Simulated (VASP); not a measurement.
# Cr (P6_3/mmc) in VASP: further runs

Runs on Cr. Level: PBEsol. Tasks: single point.

All numbers are computed with VASP 6.6.1; they aren't measurements. Logs are shortened: lines on timing, memory, paths and dates and some standing lists are left out, and cuts for length are marked.

## 1. The cell of the first run

Symmetry: P6_3/mmc, No. 194, hexagonal system. Conventional cell: a = 2.370 Å, b = 2.370 Å, c = 8.309 Å, α = 90.00°, β = 90.00°, γ = 120.00°. Cr (site symmetry -3m) has 12 Cr at 2.37 to 2.49 Å within 3.1 Å. Cr (site symmetry -6m2) has 12 Cr at 2.37 to 2.49 Å within 3.1 Å.

## 2. Single point, PBEsol (volume scaled by 0.88)

File INCAR:

```
ALGO = Normal
EDIFF = 1E-6
ENCUT = 520
GGA = PS
ISIF = 2
ISMEAR = -1
LASPH = True
LCHARG = True
LELF = True
LREAL = False
LVHAR = True
LWAVE = False
NBANDS = 32
NELM = 100
PREC = Accurate
SIGMA = 0.1
```

File KPOINTS:

```
k-points
0
Gamma
  16 16 4
```

File POSCAR:

```
Cr
1.0
    2.3699018440      0.0000000000      0.0000000000
   -1.1849509220      2.0523952014      0.0000000000
    0.0000000000      0.0000000000      8.3090770576
Cr
4
Direct
    1.0000000000      0.0000000000      0.0000000000
    1.0000000000      0.0000000000      0.5000000000
    0.3333333333      0.6666666667      0.2500000000
    0.6666666667      0.3333333333      0.7500000000
```

Potentials or basis: VASP PAW PBE potentials, release 64 (Cr_pv).

The run is started by

```console
> cat potpaw_PBE.64/Cr_pv/POTCAR > POTCAR
> mpirun -np 1 vasp_std > vasp.out
```

OUTCAR:

```text
EDIFF = 1E-6
   ENCUT = 520
   GGA = PS
   ISIF = 2
   ISMEAR = -1
   LASPH = True
   LREAL = False
   NELM = 100
   PREC = Accurate

 ion  position               nearest neighbor table
   1  0.000  0.000  0.000-   3 2.49   4 2.49   4 2.49   3 2.49   4 2.49   3 2.49
   2  0.000  0.000  0.500-   3 2.49   4 2.49   4 2.49   3 2.49   4 2.49   3 2.49
   3  0.333  0.667  0.250-   1 2.49   2 2.49   1 2.49   2 2.49   1 2.49   2 2.49
   4  0.667  0.333  0.750-   1 2.49   2 2.49   1 2.49   2 2.49   1 2.49   2 2.49

  LATTYP: Found a hexagonal cell.
 ALAT       =     2.3699018440
 C/A-ratio  =     3.5060848949

  Lattice vectors:

 A1 = (   2.3699018440,   0.0000000000,   0.0000000000)
 A2 = (  -1.1849509220,   2.0523952014,   0.0000000000)
 A3 = (   0.0000000000,   0.0000000000,   8.3090770576)

Analysis of symmetry for initial positions (statically):
=====================================================================
 Subroutine PRICEL returns:
 Original cell was already a primitive cell.

 Routine SETGRP: Setting up the symmetry group for a
 hexagonal supercell.

 Subroutine GETGRP returns: Found 24 space group operations
 (whereof 12 operations were pure point group operations)
 out of a pool of 24 trial point group operations.

The static configuration has the point symmetry D_3d.
 The point group associated with its full space group is D_6h.

Analysis of symmetry for dynamics (positions and initial velocities):
=====================================================================
 Subroutine PRICEL returns:
 Original cell was already a primitive cell.

 Routine SETGRP: Setting up the symmetry group for a
 hexagonal supercell.

 Subroutine GETGRP returns: Found 24 space group operations
 (whereof 12 operations were pure point group operations)
 out of a pool of 24 trial point group operations.

The dynamic configuration has the point symmetry D_3d.
 The point group associated with its full space group is D_6h.

 Subroutine INISYM returns: Found 24 space group operations
 (whereof 12 operations are pure point group operations),
 and found     1 'primitive' translations

----------------------------------------------------------------------------------------

                                     Primitive cell

  volume of cell :      40.4151

  direct lattice vectors                    reciprocal lattice vectors
     2.369901844  0.000000000  0.000000000     0.421958404  0.243617798  0.000000000
[... 84 lines left out ...]
   ISPIN  =      1    spin polarized calculation?
   LNONCOLLINEAR =      F non collinear calculations
   LSORBIT =      F    spin-orbit coupling
   LASPH  =      T    aspherical Exc in radial PAW
   ENCUT  =  520.0 eV  38.22 Ry    6.18 a.u.   4.41  4.41 15.45*2*pi/ulx,y,z
   NELM   =    100;   NELMIN=  2; NELMDL= -5     # of ELM steps
   EDIFF  = 0.1E-05   stopping-criterion for ELM
   LREAL  =      F    real-space projection
   EDIFFG = 0.1E-04   stopping-criterion for IOM
   NSW    =      0    number of steps for IOM
   IBRION =     -1    ionic relax: 0-MD 1-quasi-New 2-CG
   NFREE  =      0    steps in history (QN), initial steepest desc. (CG)
   ISIF   =      2    stress and relaxation
   ISYM   =      2    0-nonsym 1-usesym 2-fastsym
   POTIM  = 0.5000    time-step for ionic-motion
   TEBEG  =    0.0;   TEEND  =   0.0 temperature during run
   PSTRESS=    0.0 pullay stress
   NELECT =      48.0000    total number of electrons
   NUPDOWN=      -1.0000    fix difference up-down
   EMIN   =  10.00;   EMAX   =-10.00  energy-range for DOS
   EFERMI =   0.00;   METHOD = LEGACY
   ISMEAR =    -1;   SIGMA  =   0.10  broadening in eV -4-tet -1-fermi 0-gaus
   EFERMI_NEDOS =   21; number of points for ismear=-14 and -15
   IALGO  =     38    algorithm
   IMIX   =      4    mixing-type and parameters
     AMIX     =   0.40;   BMIX     =  1.00
     AMIX_MAG =   1.60;   BMIX_MAG =  1.00
  volume/ion in A,a.u.               =      10.10        68.18
  Fermi-wavevector in a.u.,A,eV,Ry     =   1.733700  3.276217 40.895229  3.005715
  Thomas-Fermi vector in A             =   2.807636
   LORBIT       =      0    0 simple, 1 ext, 2 COOP (PROOUT), +10 PAW based schemes
   GGA     = PS    functional components
   LHFCALC =     F    Hartree Fock is set to
   AEXX    =    0.0000 exact exchange contribution
   IVDW    =     0    specifies the selected vdW correction
   LEPSILON=     F    determine dielectric tensor
   LRPA    =     F    only Hartree local field effects (RPA)
 non-spin polarized calculation
  energy-cutoff  :      520.00
  volume of cell :       40.42
 maximum number of plane-waves:      1129
 NGX is ok and might be reduce to    18
   NGX =  9   NGY =  9   NGZ = 31

 number of electron      48.0000003 magnetization

 Free energy of the ion-electron system (eV)
  ---------------------------------------------------
  ext. energy  EPLUGINS =         0.00000000
  ---------------------------------------------------
  free energy    TOTEN  =       -38.79860275 eV

  energy without entropy =      -38.61702660  energy(sigma->0) =      -38.70781467

 E-fermi :  12.6360     XC(G=0): -14.6165

 val. band max:       12.6271719685   @ k =   0.2500   0.2500   0.0000
 cond. band min:      12.6368282358   @ k =   0.3125   0.0625   0.2500
 fundamental gap:      0.0096562673
 Fermi energy:        12.6360067035

 k-point     1 :       0.0000    0.0000    0.0000
  band No.  band energies     occupation
      1     -30.7037      2.00000
      2     -30.1157      2.00000
      3     -30.1067      2.00000
      4     -29.4875      2.00000
      5     -29.3790      2.00000
      6     -29.3790      2.00000
[... 829 lines left out ...]
     31      15.7111      0.00000
     32      15.7718      0.00000

 [... further k-points ...]
[... 5 lines left out ...]
  --------------------------------------------------------------------------------------
  -------------------------------------------------------------------------------------
  Total       10.9758961     10.9758961     10.0303514     -0.0000000      0.0000000     -0.0000000
  in kB      435.1173819    435.1173819    397.6331592     -0.0000000      0.0000000     -0.0000000
  external PRESSURE =     422.6226410 kB  Pullay stress =       0.0000000 kB

 VOLUME and BASIS-vectors are now :
 -----------------------------------------------------------------------------
  energy-cutoff  :      520.00
  volume of cell :       40.42
      direct lattice vectors                 reciprocal lattice vectors
     2.369901844  0.000000000  0.000000000     0.421958404  0.243617798  0.000000000
    -1.184950922  2.052395201  0.000000000     0.000000000  0.487235596  0.000000000
     0.000000000  0.000000000  8.309077058     0.000000000  0.000000000  0.120350310

 POSITION                                       TOTAL-FORCE (eV/Angst)
 -----------------------------------------------------------------------------------
      0.00000      0.00000      0.00000        -0.000000      0.000000     -0.000000
      0.00000      0.00000      4.15454         0.000000      0.000000     -0.000000
     -0.00000      1.36826      2.07727         0.000000      0.000000     -0.000000
      1.18495      0.68413      6.23181        -0.000000      0.000000      0.000000
 -----------------------------------------------------------------------------------
    total drift:                                0.000000     -0.000000      0.000000

  FREE ENERGIE OF THE ION-ELECTRON SYSTEM (eV)
  ---------------------------------------------------
  free  energy   TOTEN  =       -38.7986027489 eV

  energy  without entropy=      -38.6170265972  energy(sigma->0) =      -38.70781467
```

OSZICAR:

```text
N       E                     dE             d eps       ncg     rms          rms(c)
DAV:   1     0.591397944627E+03    0.59140E+03   -0.26315E+04  5776   0.192E+03
DAV:   2    -0.139635613869E+02   -0.60536E+03   -0.58273E+03  5864   0.567E+02
DAV:   3    -0.438980183902E+02   -0.29934E+02   -0.28292E+02  7288   0.145E+02
DAV:   4    -0.446098978584E+02   -0.71188E+00   -0.70555E+00  6504   0.217E+01
DAV:   5    -0.446327218894E+02   -0.22824E-01   -0.22818E-01  7744   0.356E+00    0.315E+01
DAV:   6    -0.389360650891E+02    0.56967E+01   -0.27890E+01  6136   0.479E+01    0.309E+00
DAV:   7    -0.389101576578E+02    0.25907E-01   -0.75052E-01  7224   0.972E+00    0.320E+00
DAV:   8    -0.388625895683E+02    0.47568E-01   -0.55959E-01  7448   0.973E+00    0.222E+00
DAV:   9    -0.387990162331E+02    0.63573E-01   -0.10444E-01  7288   0.433E+00    0.308E-01
DAV:  10    -0.387987036313E+02    0.31260E-03   -0.87418E-03  6728   0.877E-01    0.140E-01
DAV:  11    -0.387986345612E+02    0.69070E-04   -0.81419E-04  7688   0.235E-01    0.100E-01
DAV:  12    -0.387986093448E+02    0.25216E-04   -0.14437E-04  7616   0.159E-01    0.214E-02
DAV:  13    -0.387986041266E+02    0.52182E-05   -0.15502E-05  7448   0.553E-02    0.803E-03
DAV:  14    -0.387986023337E+02    0.17929E-05   -0.79660E-07  3104   0.121E-02    0.223E-03
DAV:  15    -0.387986027489E+02   -0.41518E-06   -0.27247E-07  2912   0.468E-03
   1 F= -.38798603E+02 E0= -.38707815E+02  d E =-.181576E+00
```

Wall time 2.4 min (1 thread of Intel Xeon 6975P-C, shared host); peak memory 0.21 GiB.

Results:

```yaml
Free_energy: -38.7986 eV
Pressure: 42.3 GPa
Band_gap_on_the_k_mesh: zero (band 24 reaches 13.72 eV, above the bottom of band 25 at 12.27 eV)
```

Levels at points of the mesh, in eV from the Fermi level:
| k point | band 20 | band 21 | band 22 | band 23 | band 24 | band 25 | band 26 | band 27 | band 28 | band 29 |
| --- | --- | --- | --- | --- | --- | --- | --- | --- | --- | --- |
| (0.00, 0.00, 0.00) | -0.63 | -0.63 | -0.51 | -0.51 | -0.29 | -0.29 | -0.15 | -0.15 | 0.28 | 1.36 |
| (0.50, 0.00, 0.00) | -1.84 | -0.74 | -0.39 | -0.27 | 1.07 | 1.07 | 2.32 | 2.92 | 2.93 | 3.29 |
| (0.00, 0.00, 0.50) | -0.89 | -0.53 | -0.53 | -0.53 | -0.53 | -0.28 | -0.28 | -0.28 | -0.28 | 1.59 |
| (0.50, 0.00, 0.50) | -1.96 | 0.01 | 0.01 | 0.31 | 0.31 | 0.93 | 0.93 | 2.33 | 2.33 | 3.47 |

Caveat: the PAW data sets were made with another functional, which shifts forces and pressure a little; the run has no spin polarisation.

## 3. Single point, PBEsol (volume scaled by 0.92)

File INCAR:

```
SYSTEM = Cr
PREC = Accurate ; ENCUT = 520
EDIFF = 1E-6 ; ISMEAR = -1
SIGMA = 0.1 ; LREAL = .FALSE.
LASPH = .TRUE. ; NELM = 80
ALGO = Normal ; ISIF = 2
LWAVE = .FALSE. ; LCHARG = .TRUE.
GGA = PS ; LELF = .TRUE.
LVHAR = .TRUE. ; NBANDS = 32
```

File KPOINTS:

```
regular mesh
0
G
  16 16 4
  0 0 0
```

File POSCAR:

```
Cr
1.0
    2.4052787290      0.0000000000      0.0000000000
   -1.2026393645      2.0830324825      0.0000000000
    0.0000000000      0.0000000000      8.4331114195
Cr
4
Direct
    1.0000000000      0.0000000000      0.0000000000
    1.0000000000      0.0000000000      0.5000000000
    0.3333333333      0.6666666667      0.2500000000
    0.6666666667      0.3333333333      0.7500000000
```

Potentials or basis: VASP PAW PBE potentials, release 64 (Cr_pv).

The run is started by

```console
> cat potpaw_PBE.64/Cr_pv/POTCAR > POTCAR
> mpirun -np 1 vasp_std > vasp.out
```

It took 2.4 min on 1 thread of Intel Xeon 6975P-C, shared host; peak memory 0.21 GiB.

Results (log left out):

```
Free energy            : -39.1812 eV
Pressure               : 24.9 GPa
Band gap on the k mesh : zero (band 24 reaches 12.98 eV, above the bottom of band 25 at 11.60 eV)
```

Stress tensor (GPa, compression positive):
```
25.63  0.00  0.00
 0.00 25.63  0.00
 0.00  0.00 23.42
```

Levels at points of the mesh, in eV from the Fermi level:
```tsv
k point	band 21	band 22	band 23	band 24	band 25	band 26	band 27	band 28
(0.00, 0.00, 0.00)	-0.57	-0.46	-0.46	-0.26	-0.26	-0.12	-0.12	0.17
(0.50, 0.00, 0.00)	-0.75	-0.34	-0.27	1.03	1.03	2.14	2.76	2.76
(0.00, 0.00, 0.50)	-0.48	-0.48	-0.48	-0.48	-0.25	-0.25	-0.25	-0.25
(0.50, 0.00, 0.50)	0.03	0.03	0.25	0.25	0.85	0.85	2.20	2.20
```

Caveat: the PAW data sets were made with another functional, which shifts forces and pressure a little; the run has no spin polarisation. Spin polarisation is off, so any magnetic state and its effect on volume and gap are missing.

## 4. Single point, PBEsol (volume scaled by 0.96)

File INCAR:

```
SYSTEM = Cr
PREC = Accurate
ENCUT = 520
EDIFF = 1E-6
ISMEAR = -1
SIGMA = 0.1
LREAL = .FALSE.
LASPH = .TRUE.
NELM = 100
ALGO = Normal
ISIF = 2
LWAVE = .FALSE.
LCHARG = .TRUE.
GGA = PS
LELF = .TRUE.
LVHAR = .TRUE.
NBANDS = 32
```

File KPOINTS:

```
Automatic mesh
0
G
  16 16 4
  0 0 0
```

File POSCAR:

```
Cr
1.0
    2.4396444967      0.0000000000      0.0000000000
   -1.2198222483      2.1127941103      0.0000000000
    0.0000000000      0.0000000000      8.5536007185
Cr
4
Direct
    1.0000000000      0.0000000000      0.0000000000
    1.0000000000      0.0000000000      0.5000000000
    0.3333333333      0.6666666667      0.2500000000
    0.6666666667      0.3333333333      0.7500000000
```

The run is started by

```console
> cat potpaw_PBE.64/Cr_pv/POTCAR > POTCAR
> mpirun -np 1 vasp_std > vasp.out
```

It took 2.2 min on 1 thread of Intel Xeon 6975P-C, shared host; peak memory 0.22 GiB.

It converged, with:

- Free energy: -39.3848 eV
- Pressure: 10.9 GPa
- Band gap on the k mesh: zero (band 24 reaches 12.30 eV, above the bottom of band 25 at 10.98 eV)

Stress tensor (GPa, compression positive):
```
11.27  0.00  0.00
 0.00 11.27  0.00
 0.00  0.00 10.28
```

Levels at points of the mesh, in eV from the Fermi level:
```
           k point  band 22  band 23  band 24  band 25  band 26  band 27
(0.00, 0.00, 0.00)    -0.42    -0.42    -0.23    -0.23    -0.10    -0.10
(0.50, 0.00, 0.00)    -0.31    -0.27     0.98     0.98     1.98     2.60
(0.00, 0.00, 0.50)    -0.44    -0.44    -0.44    -0.22    -0.22    -0.22
(0.50, 0.00, 0.50)     0.05     0.20     0.20     0.78     0.78     2.08
```

Caveat: the PAW data sets were made with another functional, which shifts forces and pressure a little; the run has no spin polarisation.

## 5. Summary

```csv
cell,gap on the mesh (eV),pressure (GPa)
"a = 2.370, b = 2.370, c = 8.309 Å, angles 90.0, 90.0, 120.0°, 4 atoms",none,42.3
"a = 2.405, b = 2.405, c = 8.433 Å, angles 90.0, 90.0, 120.0°, 4 atoms",none,24.9
"a = 2.440, b = 2.440, c = 8.554 Å, angles 90.0, 90.0, 120.0°, 4 atoms",none,10.9
```

Alike in all rows: task single point; level PBEsol; potentials or basis VASP PAW PBE potentials, release 64 (Cr_pv); no spin polarisation; k mesh 16 × 16 × 4; cutoff (eV) 520; smearing fermi-dirac 0.1 eV.

Caveats: the PAW data sets were made with another functional, which shifts forces and pressure a little; the run has no spin polarisation.

Total energies depend on the potentials used, so only differences within one code and one set of settings carry meaning.
